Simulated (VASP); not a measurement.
# PaTe (P-6m2) in VASP: notebook, part 2 of 2

VASP 6.6.1. Earlier steps stand in the parts before.

### 3 Single point, PBE, collinear spin (28.08 Å³/atom)

This run uses another cell than the first one, of 28.08 Å³/atom.

File INCAR:

```
SYSTEM = PaTe
ALGO = Normal ; EDIFF = 1E-7
ENCUT = 520 ; GGA = PE
ISIF = 2 ; ISMEAR = 0
ISPIN = 2 ; LASPH = .TRUE.
LCHARG = .TRUE. ; LELF = .TRUE.
LMAXMIX = 6 ; LORBIT = 11
LREAL = .FALSE. ; LVHAR = .TRUE.
LWAVE = .FALSE. ; MAGMOM = 0.92 0
NBANDS = 20 ; NELM = 150
PREC = Accurate ; SIGMA = 0.05
```

File KPOINTS:

```
k-points
0
G
  6 6 6
  0 0 0
```

File POSCAR:

```
PaTe
1.0
    3.7991617444      0.0000000000      0.0000000000
   -1.8995808722      3.2901705838      0.0000000000
    0.0000000000      0.0000000000      4.4932808247
Pa Te
1 1
Direct
    0.0000000000      0.0000000000      0.0000000000
    0.6666666667      0.3333333333      0.5000000000
```

Potentials or basis: VASP PAW PBE potentials, release 64 (Pa, Te).

Launch:

```
$ cat potpaw_PBE.64/Pa/POTCAR potpaw_PBE.64/Te/POTCAR > POTCAR
$ mpirun -np 1 vasp_std > vasp.out
```

OUTCAR:

```text
SYSTEM = PaTe
   EDIFF = 1E-7
   ENCUT = 520
   GGA = PE
   ISIF = 2
   ISMEAR = 0
   ISPIN = 2
   LASPH = .TRUE.
   LORBIT = 11
   LREAL = .FALSE.
   NELM = 150
   PREC = Accurate

 ion  position               nearest neighbor table
   1  0.000  0.000  0.000-   2 3.14   2 3.14   2 3.14   2 3.14   2 3.14   2 3.14
   2  0.667  0.333  0.500-   1 3.14   1 3.14   1 3.14   1 3.14   1 3.14   1 3.14

  LATTYP: Found a hexagonal cell.
 ALAT       =     3.7991617444
 C/A-ratio  =     1.1827032190

  Lattice vectors:

 A1 = (   3.7991617444,   0.0000000000,   0.0000000000)
 A2 = (  -1.8995808722,   3.2901705838,   0.0000000000)
 A3 = (   0.0000000000,   0.0000000000,   4.4932808247)

Analysis of symmetry for initial positions (statically):
=====================================================================
 Subroutine PRICEL returns:
 Original cell was already a primitive cell.

 Routine SETGRP: Setting up the symmetry group for a
 hexagonal supercell.

 Subroutine GETGRP returns: Found 12 space group operations
 (whereof 12 operations were pure point group operations)
 out of a pool of 24 trial point group operations.

The static configuration has the point symmetry D_3h.

Analysis of symmetry for dynamics (positions and initial velocities):
=====================================================================
 Subroutine PRICEL returns:
 Original cell was already a primitive cell.

 Routine SETGRP: Setting up the symmetry group for a
 hexagonal supercell.

 Subroutine GETGRP returns: Found 12 space group operations
 (whereof 12 operations were pure point group operations)
 out of a pool of 24 trial point group operations.

The dynamic configuration has the point symmetry D_3h.

Analysis of structural, dynamic, and magnetic symmetry:
=====================================================================
[... 152 lines left out ...]
  ext. energy  EPLUGINS =         0.00000000
  ---------------------------------------------------
  free energy    TOTEN  =       -13.69751814 eV

  energy without entropy =      -13.69104382  energy(sigma->0) =      -13.69428098

 E-fermi :  10.1403     XC(G=0): -10.8046

 val. band max:       10.1363924824   @ k =   0.0000   0.0000   0.1667
 cond. band min:      10.1440058262   @ k =   0.1667   0.1667   0.5000
 fundamental gap:      0.0076133438
 Fermi energy:        10.1403482490

 spin component 1

 k-point     1 :       0.0000    0.0000    0.0000
  band No.  band energies     occupation
      1     -32.4878      1.00000
      2      -9.1181      1.00000
      3      -8.4102      1.00000
      4      -8.4102      1.00000
      5      -2.7634      1.00000
      6       7.4340      1.00000
[... 541 lines left out ...]
     19      14.0149      0.00000
     20      16.0620      0.00000

 [... further k-points ...]

 spin component 2

 k-point     1 :       0.0000    0.0000    0.0000
  band No.  band energies     occupation
      1     -32.0545      1.00000
      2      -8.7398      1.00000
      3      -8.0932      1.00000
      4      -8.0932      1.00000
      5      -2.7329      1.00000
      6       7.5600      1.00000
[... 541 lines left out ...]
     19      14.2897      0.00000
     20      16.2554      0.00000

 [... further k-points ...]

------------------------ aborting loop because EDIFF is reached ----------------------------------------

  FORCE on cell =-STRESS in cart. coord.  units (eV):
  Direction    XX          YY          ZZ          XY          YZ          ZX
  --------------------------------------------------------------------------------------
  -------------------------------------------------------------------------------------
  Total       -0.0246668     -0.0246668      0.1696240      0.0000000     -0.0000000      0.0000000
  in kB       -0.7036453     -0.7036453      4.8386930      0.0000000     -0.0000000      0.0000000
  external PRESSURE =       1.1438008 kB  Pullay stress =       0.0000000 kB

 VOLUME and BASIS-vectors are now :
 -----------------------------------------------------------------------------
  energy-cutoff  :      520.00
  volume of cell :       56.17
      direct lattice vectors                 reciprocal lattice vectors
     3.799161744  0.000000000  0.000000000     0.263215958  0.151967804  0.000000000
    -1.899580872  3.290170584  0.000000000     0.000000000  0.303935609  0.000000000
     0.000000000  0.000000000  4.493280825     0.000000000  0.000000000  0.222554530

 POSITION                                       TOTAL-FORCE (eV/Angst)
 -----------------------------------------------------------------------------------
      0.00000      0.00000      0.00000         0.000000      0.000000      0.000000
      1.89958      1.09672      2.24664        -0.000000     -0.000000      0.000000
 -----------------------------------------------------------------------------------
    total drift:                               -0.000000      0.000000      0.000000

  FREE ENERGIE OF THE ION-ELECTRON SYSTEM (eV)
  ---------------------------------------------------
  free  energy   TOTEN  =       -13.6975181442 eV

  energy  without entropy=      -13.6910438235  energy(sigma->0) =      -13.69428098

 total charge

# of ion       s       p       d       f       tot
--------------------------------------------------
    1        2.152   5.850   1.220   1.310  10.531
    2        1.346   2.082   0.065   0.000   3.492
--------------------------------------------------
tot          3.498   7.932   1.284   1.310  14.024

 magnetization (x)

# of ion       s       p       d       f       tot
--------------------------------------------------
    1        0.014   0.020   0.074   0.665   0.774
    2       -0.003  -0.025   0.009   0.000  -0.019
--------------------------------------------------
tot          0.012  -0.005   0.084   0.665   0.755
```

OSZICAR:

```text
N       E                     dE             d eps       ncg     rms          rms(c)
DAV:   1     0.151707269606E+03    0.15171E+03   -0.74242E+03  2240   0.892E+02
DAV:   2     0.504622659764E+01   -0.14666E+03   -0.13599E+03  2348   0.210E+02
DAV:   3    -0.123601420796E+02   -0.17406E+02   -0.16787E+02  2680   0.787E+01
DAV:   4    -0.137842735157E+02   -0.14241E+01   -0.14076E+01  3760   0.212E+01
DAV:   5    -0.138018588726E+02   -0.17585E-01   -0.17567E-01  2952   0.202E+00    0.295E+01
DAV:   6    -0.137291761579E+02    0.72683E-01   -0.61467E-01  3408   0.487E+00    0.180E+01
DAV:   7    -0.138772660529E+02   -0.14809E+00   -0.12650E+00  3264   0.631E+00    0.595E+00
DAV:   8    -0.136982519487E+02    0.17901E+00   -0.78352E-01  3136   0.558E+00    0.158E+00
DAV:   9    -0.136971247729E+02    0.11272E-02   -0.23387E-02  3032   0.867E-01    0.480E-01
DAV:  10    -0.136973326441E+02   -0.20787E-03   -0.22263E-03  3492   0.301E-01    0.279E-01
DAV:  11    -0.136974924839E+02   -0.15984E-03   -0.14048E-03  3192   0.194E-01    0.101E-01
DAV:  12    -0.136975121339E+02   -0.19650E-04   -0.28441E-04  3508   0.812E-02    0.516E-02
DAV:  13    -0.136975168017E+02   -0.46677E-05   -0.47606E-05  2916   0.384E-02    0.247E-02
DAV:  14    -0.136975184301E+02   -0.16284E-05   -0.95771E-06  4028   0.143E-02    0.151E-02
DAV:  15    -0.136975181162E+02    0.31391E-06   -0.21962E-06  3108   0.101E-02    0.589E-03
DAV:  16    -0.136975181442E+02   -0.27958E-07   -0.31821E-07  2328   0.306E-03
   1 F= -.13697518E+02 E0= -.13694281E+02  d E =-.647432E-02  mag=     0.9463
```

stdout:

```text
POSCAR found type information on POSCAR PaTe
 POSCAR found :  2 types and       2 ions
 scaLAPACK will be used
 LDA part: xc-table for (Slater+PW92), standard interpolation
 POSCAR, INCAR and KPOINTS ok, starting setup
 FFT: planning ... GRIDC
 FFT: planning ... GRID_SOFT
 FFT: planning ... GRID
 WAVECAR not read
 entering main loop
```

Run time: 44 s. Hardware: 1 thread of AMD EPYC 9R45 (Zen 5), shared host; peak memory 0.21 GiB.

What came out:

| Item | Value |
| --- | --- |
| Free energy | -13.6975 eV |
| Pressure | 0.1 GPa |
| Net moment | 0.95 μB per cell |
| Site moments | Pa +0.77; Te -0.02 μB |
| Valence electrons inside the program's atomic spheres | Pa 10.53; Te 3.49 |

Stress tensor (GPa, compression positive):
```
-0.07  0.00  0.00
 0.00 -0.07  0.00
 0.00  0.00  0.48
```

Levels at points of the mesh, in eV from the Fermi level:
Spin up:
```csv
k point,band 6,band 7,band 8,band 9,band 10,band 11,band 12,band 13,band 14,band 15
"(0.00, 0.00, 0.00)",-2.71,-2.58,-1.72,-1.72,-0.44,0.22,0.22,0.46,0.46,1.01
"(0.50, 0.00, 0.00)",-5.79,-4.27,-1.93,-1.81,-0.08,0.19,0.25,0.64,0.75,0.79
"(0.00, 0.00, 0.50)",-6.25,-1.71,-1.71,-0.39,-0.15,0.60,0.60,0.73,0.74,0.74
"(0.50, 0.00, 0.50)",-4.62,-4.31,-2.93,-0.17,-0.13,0.22,0.27,0.63,0.68,0.76
```
Spin down:
```
           k point  band 6  band 7  band 8  band 9  band 10  band 11  band 12  band 13
(0.00, 0.00, 0.00)   -2.58   -2.28   -1.61   -1.61    -0.03     0.63     0.63     0.85
(0.50, 0.00, 0.00)   -5.69   -4.18   -1.85   -1.54     0.36     0.59     0.61     1.05
(0.00, 0.00, 0.50)   -6.06   -1.61   -1.61    0.02     0.29     0.90     0.90     1.00
(0.50, 0.00, 0.50)   -4.53   -4.16   -2.86    0.17     0.23     0.61     0.64     1.03
```

Caveat: spin-orbit coupling is left out, which moves the levels of the heavy elements.

### 4 Relaxation of shape and atoms at fixed volume, PBE, collinear spin (28.08 Å³/atom)

This run uses another cell than the first one, of 28.08 Å³/atom.

File INCAR:

```
SYSTEM = PaTe
PREC = Accurate
ENCUT = 600
EDIFF = 1E-6
ISMEAR = 0
SIGMA = 0.05
LREAL = .False.
LASPH = .True.
NELM = 150
ALGO = Normal
ISIF = 4
LWAVE = .False.
LCHARG = .False.
ISPIN = 2
MAGMOM = 0.92 0
LORBIT = 11
LMAXMIX = 6
GGA = PE
IBRION = 2
NSW = 60
EDIFFG = -0.04
```

File KPOINTS:

```
regular mesh
0
Gamma
  6 6 6
  0 0 0
```

File POSCAR:

```
PaTe
1.0
    3.8319953947      0.0000000000      0.0000000000
   -1.9159976974      3.3186053590      0.0000000000
    0.0000000000      0.0000000000      4.4166112296
Pa Te
1 1
Direct
    0.0000000000      0.0000000000      0.0000000000
    0.6666666667      0.3333333333      0.5000000000
```

Launch:

```
$ cat potpaw_PBE.64/Pa/POTCAR potpaw_PBE.64/Te/POTCAR > POTCAR
$ mpirun -np 1 vasp_std > vasp.out
```

Run time: 1.7 min. Hardware: 1 thread of AMD EPYC 9R45 (Zen 5), shared host; peak memory 0.23 GiB.

Results (log left out):

```yaml
Free_energy: -13.6985 eV
Energy_gained_by_relaxing: 3.8 meV/atom
Ionic_steps: 4
Pressure_after_relaxing: -0.1 GPa
Net_moment: 0.94 μB per cell
Site_moments: Pa +0.77; Te -0.02 μB
Valence_electrons_inside_the_program's_atomic_spheres: Pa 10.53; Te 3.49
```

Stress tensor (GPa, compression positive):
```
-0.13  0.00  0.00
 0.00 -0.13  0.00
 0.00  0.00 -0.05
```

Step by step:
```tsv
step	energy change (eV)	largest force (eV/Å)	pressure (GPa)	volume (Å³)
1	0.0000	0.0000	0.81	56.17
2	-0.0048	0.0000	0.41	56.17
3	-0.0066	0.0000	-0.45	56.17
4	-0.0077	0.0000	-0.10	56.17
```

Final structure:
```xyz
2
Lattice="3.7883 0.0000 0.0000 -1.8942 3.2808 0.0000 0.0000 0.0000 4.5190" Properties=species:S:1:pos:R:3 pbc="T T T"
Pa    0.0000    0.0000    0.0000
Te    1.8942    1.0936    2.2595
```

Levels at points of the mesh, in eV from the Fermi level:
Spin up:
```tsv
k point	band 6	band 7	band 8	band 9	band 10	band 11	band 12	band 13
(0.00, 0.00, 0.00)	-2.72	-2.60	-1.65	-1.65	-0.44	0.22	0.22	0.47
(0.50, 0.00, 0.00)	-5.78	-4.28	-1.89	-1.81	-0.10	0.20	0.25	0.65
(0.00, 0.00, 0.50)	-6.24	-1.65	-1.65	-0.40	-0.15	0.61	0.61	0.64
(0.50, 0.00, 0.50)	-4.63	-4.29	-2.87	-0.17	-0.16	0.23	0.27	0.63
```
Spin down:
```tsv
k point	band 5	band 6	band 7	band 8	band 9	band 10	band 11	band 12	band 13
(0.00, 0.00, 0.00)	-12.86	-2.59	-2.31	-1.55	-1.55	-0.03	0.64	0.64	0.86
(0.50, 0.00, 0.00)	-11.13	-5.69	-4.18	-1.81	-1.54	0.35	0.59	0.62	1.06
(0.00, 0.00, 0.50)	-11.36	-6.05	-1.55	-1.55	0.00	0.28	0.91	0.92	0.92
(0.50, 0.00, 0.50)	-11.53	-4.54	-4.14	-2.80	0.14	0.23	0.61	0.64	1.03
```

Caveat: spin-orbit coupling is left out, which moves the levels of the heavy elements.

### 5 The runs side by side

| task | cell | cutoff (eV) | gap on the mesh (eV) | pressure (GPa) | moment (μB) |
| --- | --- | --- | --- | --- | --- |
| single point | a = 4.255, b = 4.255, c = 4.152 Å, angles 90.0, 90.0, 120.0°, 2 atoms | 520 | none | -5.7 | 1.58 |
| single point | a = 3.799, b = 3.799, c = 4.493 Å, angles 90.0, 90.0, 120.0°, 2 atoms | 520 | none | 0.1 | 0.95 |
| relaxation of shape and atoms at fixed volume | relaxed from a = 3.832, b = 3.832, c = 4.417 Å, angles 90.0, 90.0, 120.0°, 2 atoms | 600 | none | -0.1 | 0.94 |

Alike in all rows: level PBE; potentials or basis VASP PAW PBE potentials, release 64 (Pa, Te); spin collinear; k mesh 6 × 6 × 6; smearing gaussian 0.05 eV.

Caveats: spin-orbit coupling is left out, which moves the levels of the heavy elements; the cell stands under tension (at least some runs).

Absolute energies hang on the potentials; compare differences alone.
